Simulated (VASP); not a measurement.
The system is Ag.

```
Ag
1.0
     0.00000    2.03000    2.03000
     2.03000    0.00000    2.03000
     2.03000    2.03000    0.00000
Ag
1
Direct
  0.00000 0.00000 0.00000
```

* Program: VASP 6.6.1
* Task: relaxation of cell and atoms
* Functional: LDA
* Potentials or basis: VASP PAW LDA potentials, release 64 (Ag)
* Cutoff: 500 eV
* k mesh: 18 × 18 × 18
* Occupations: gaussian, width 0.1 eV
* Spin: no spin polarisation

At the start: pressure -5.2 GPa; volume 16.73 Å³/atom.

**Question.** Where does the relaxation end?

**Answer.** Over 6 steps the energy falls by 11.7 meV/atom and the volume is 16.04 Å³/atom (-4.1 %); space group Fm-3m (No. 225, to 0.1 Å) before and after.

The path:
| step | energy change (eV) | largest force (eV/Å) | pressure (GPa) | volume (Å³) |
| --- | --- | --- | --- | --- |
| 1 | 0.0000 | 0.0000 | -5.17 | 16.73 |
| 2 | -0.0018 | 0.0000 | 5.66 | 15.46 |
| 3 | -0.0117 | 0.0000 | -0.03 | 16.04 |
| 4 | -0.0117 | 0.0000 | 0.08 | 16.03 |
| 5 | -0.0117 | 0.0000 | -0.05 | 16.05 |
| 6 | -0.0117 | 0.0000 | 0.00 | 16.04 |

Final structure:
```cif
data_structure
_symmetry_space_group_name_H-M 'P 1'
_symmetry_Int_Tables_number 1
_cell_length_a 2.8308
_cell_length_b 2.8308
_cell_length_c 2.8308
_cell_angle_alpha 60.000
_cell_angle_beta 60.000
_cell_angle_gamma 60.000
_cell_volume 16.04
loop_
_atom_site_label
_atom_site_type_symbol
_atom_site_fract_x
_atom_site_fract_y
_atom_site_fract_z
_atom_site_occupancy
Ag1 Ag 0.00000 0.00000 0.00000 1
```

Time and hardware: the LDA cell relaxation behind this took 57 s of wall time on one MPI rank of Intel Xeon 8481C. The command was `mpirun -np 1 vasp_std > vasp.out`. The host was shared, so the time is rough.
